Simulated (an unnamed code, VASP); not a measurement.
# One calculation of Eu, two programs

```
CELL_PARAMETERS angstrom
-2.30300 2.30300 2.30300
2.30300 -2.30300 2.30300
2.30300 2.30300 -2.30300
ATOMIC_POSITIONS crystal
Eu 0.00000 0.00000 0.00000
```

Alike in both runs: task single point; functional PBE; k mesh 10 × 10 × 10; occupations fermi-dirac, width 0.05 eV; collinear spin.

|  | VASP | unnamed code |
| --- | --- | --- |
| version | VASP 6.6.1 | unnamed code |
| potentials or method | VASP PAW PBE potentials, release 64 (Eu), cutoff 520 eV | all-electron LAPW, scalar-relativistic |

VASP gave:

```
pressure (GPa)                                                : -1.8
net moment per atom (μB)                                      : 7.40
size of the moment on the site where the two differ most (μB) : 6.71
```

Estimate the unnamed code's values.

pressure (GPa): -1.5; net moment per atom (μB): 7.40; size of the moment on the site where the two differ most (μB): 7.21.

Site moments also hang on the region over which each program counts them. The unnamed code ran all-electron here, and VASP with PAW potentials.

Spin-orbit coupling is off throughout.

Time and hardware:

- unnamed code: 20 s of wall time on 1 thread of an Arm Neoverse V1, started by `dft run input.yaml --threads 1 --pin off --max-ram 3072MiB --backend cpu --events-out ev --progress --plain --runs-dir out`.

Each time is that of a single run on a host shared with other jobs, which can slow it. A time includes anything else that the run computed. The unnamed code was a development build. These times show the scale of the cost.
